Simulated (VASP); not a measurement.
Write the native input for VASP 6.6.1 that does the following.

```yaml
Task: single point
Functional: PBE
Potentials_or_basis: VASP PAW PBE potentials, release 64 (V_sv)
Cutoff: 520 eV
k_mesh: 16 × 16 × 16
Occupations: fermi-dirac, width 0.05 eV
Spin: collinear spin, ferromagnetic start
Starting_moments: "[1.5] μB"
Dipole_correction: no
Further_INCAR_settings: ALGO = Normal; EDIFF = 1e-06; NBANDS = 16
```

The structure of V lies in POSCAR:

```
V
1.0
   -1.4763836744      1.4763836744      1.4988666745
    1.4763836744     -1.4763836744      1.4988666745
    1.4763836744      1.4763836744     -1.4988666745
V
1
Direct
    0.0000000000      0.0000000000      0.0000000000
```

This cell differs from its parent crystal: x and y stretched by -1.5 %, z held.

These files were run (other wordings do the same):

INCAR

```
PREC = Accurate ; ENCUT = 520
EDIFF = 1E-6 ; ISMEAR = -1
SIGMA = 0.05 ; LREAL = F
LASPH = T ; NELM = 150
ALGO = Normal ; ISIF = 2
LWAVE = F ; LCHARG = T
ISPIN = 2 ; MAGMOM = 1.5
LORBIT = 11 ; LMAXMIX = 4
GGA = PE ; LELF = T
LVHAR = T ; NBANDS = 16
```

KPOINTS

```
Automatic mesh
0
Gamma
  16 16 16
```

Potentials or basis: VASP PAW PBE potentials, release 64 (V_sv).

Run with:

```console
$ cat potpaw_PBE.64/V_sv/POTCAR > POTCAR
$ mpirun -np 1 vasp_std > vasp.out
```

It gave:

| Item | Value |
| --- | --- |
| Pressure | 6.1 GPa |
| Net moment | 0.00 μB per cell |
| Valence electrons inside the program's atomic spheres | V 11.71 |

Caveat: the cell differs from its parent crystal (x and y stretched by -1.5 %, z held).

Run time: 77 s on 1 thread of AMD EPYC 9R45 96-Core Processor (Zen 5), on a shared host, peak memory 0.18 GiB.
